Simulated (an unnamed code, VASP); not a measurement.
**Two plane-wave programs on Si2BiTe5**

File INCAR:

```
SYSTEM = Si2BiTe5
ALGO     = Normal         ! electronic algorithm
EDIFF    = 1E-7           ! SCF threshold, eV
EDIFFG   = -0.08          ! ionic threshold
ENCUT    = 500            ! plane-wave cutoff, eV
GGA      = PE             ! functional
GGA_COMPAT= .FALSE.      
IBRION   = 2              ! ionic algorithm
ISIF     = 3              ! what is computed and relaxed
ISMEAR   = 0              ! smearing method
LASPH    = .TRUE.         ! aspherical terms in the spheres
LCHARG   = .FALSE.        ! write CHGCAR
LREAL    = .FALSE.        ! projectors in reciprocal space
LWAVE    = .FALSE.        ! write WAVECAR
NELM     = 120            ! most SCF steps
NELMIN   = 4            
NSW      = 36             ! ionic steps
PREC     = Accurate       ! precision mode
SIGMA    = 0.2            ! smearing width, eV
```

The input KPOINTS:

```
k-points
0
G
  3 3 2
  0 0 0
```

File POSCAR:

```
Si2BiTe5
1.0
    5.5003085400      0.0000000000      0.0000000000
    0.0000000000      5.5003085400      0.0000000000
    0.0000000000      0.0000000000      9.0582144200
Si Bi Te
2 1 5
Direct
    0.0000000000      0.5000000000      0.0000000000
    0.5000000000      0.0000000000      0.0000000000
    0.5000000000      0.5000000000      0.0000000000
    0.0000000000      0.0000000000      0.0000000000
    0.2424054100      0.2424054100      0.5000000000
    0.7575945900      0.7575945900      0.5000000000
    0.7575945900      0.2424054100      0.5000000000
    0.2424054100      0.7575945900      0.5000000000
```

Input for the unnamed code:

```yaml
crystal:
  lattice:
    - [5.50030854, 0.0, 0.0]
    - [0.0, 5.50030854, 0.0]
    - [0.0, 0.0, 9.05821442]
  atoms:
    - { symbol: Si, position: [0.0, 0.5, 0.0] }
    - { symbol: Si, position: [0.5, 0.0, 0.0] }
    - { symbol: Bi, position: [0.5, 0.5, 0.0] }
    - { symbol: Te, position: [0.0, 0.0, 0.0] }
    - { symbol: Te, position: [0.24240541, 0.24240541, 0.5] }
    - { symbol: Te, position: [0.75759459, 0.75759459, 0.5] }
    - { symbol: Te, position: [0.75759459, 0.24240541, 0.5] }
    - { symbol: Te, position: [0.24240541, 0.75759459, 0.5] }
basis:
  ecutwfc: 420
kpoints:
  mp_grid: { grid: [3, 3, 2] }
hamiltonian:
  xc: pbe
scf:
  occupations: { method: gaussian, width: 0.2 }
  lower_state_search: "off"
output:
  forces: true
  stress: true
  eigenvalues: true
relax:
  adjacent_minimum: "off"
  f_tol: 0.08
  max_steps: 16
  cell: { stress_tol: 0.8 }
```

Alike in both runs: task relaxation of cell and atoms; functional PBE; k mesh 3 × 3 × 2; occupations gaussian, width 0.2 eV; no spin polarisation.

```csv
,VASP,unnamed code
version,VASP 6.6.1,unnamed code
potentials or method,"VASP PAW PBE potentials, release 64 (Si, Bi_d, Te)","scalar-relativistic, plane waves, PAW"
plane-wave cutoff (eV),500,420
valence electrons in the cell,53,103
```

The unnamed code gave:

```
gap on the k mesh at the Fermi level, each at its own relaxed structure (eV)  : none
relaxed volume (Å³/atom)                                                      : 37.93
relaxed length of the cell vector where the two differ most in proportion (Å) : 8.906
```

Problem. What did VASP give for the same quantities?

Solution. gap on the k mesh at the Fermi level, each at its own relaxed structure (eV): none; relaxed volume (Å³/atom): 38.22; relaxed length of the cell vector where the two differ most in proportion (Å): 9.015.

A gap of «none» marks a metal or a gap that the smearing closes. VASP's potentials hold 53 valence electrons a cell and the unnamed code's 103, so a difference there can come from the potentials and not from the codes.

The k mesh is coarse, so the values compare programs but aren't converged. Spin-orbit coupling is off throughout.

Run times:

- unnamed code: 62 s of wall time on 1 thread of an Intel Xeon at 2.5 GHz (Skylake/Cascade Lake), started by `dft run input.yaml --threads 1 --pin off --max-ram 2560MiB --backend cpu --events-out ev --progress --plain --runs-dir out`.

Each run was timed once on a host shared with other jobs, which can slow it. The unnamed code's time covers its whole relaxation, of 5 steps. The unnamed code was a development build.
